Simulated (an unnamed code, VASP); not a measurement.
# HgTe in VASP and in the unnamed code

```xyz
2
Lattice="-0.0471 3.2420 3.2420 3.2420 -0.0471 3.2420 3.2420 3.2420 -0.0471" Properties=species:S:1:pos:R:3 pbc="T T T"
Hg   -0.0109   -0.0109   -0.0109
Te    1.6201    1.6201    1.6201
```

Change from the starting cell: shear_111 strain -2.1%.

Alike in both runs: task single point; functional PBE; k mesh 6 × 6 × 6; occupations fermi-dirac, width 0.02 eV; no spin polarisation.

|  | VASP | unnamed code |
| --- | --- | --- |
| version | VASP 6.6.1 | unnamed code |
| potentials or method | VASP PAW PBE potentials, release 64 (Hg, Te) | plane waves, PAW |
| plane-wave cutoff (eV) | 520 | 420 |
| valence electrons in the cell | 18 | 36 |

|  | VASP | unnamed code | unnamed code less VASP |
| --- | --- | --- | --- |
| pressure (GPa) | 2.3 | 2.2 | -0.06 |
| traceless stress, the component that is largest in VASP (GPa) | 0.25 | 0.25 | 0.000 |

VASP's potentials hold 18 valence electrons a cell and the unnamed code's 36, so a difference there can come from the potentials and not from the codes.

Spin-orbit coupling is off throughout.
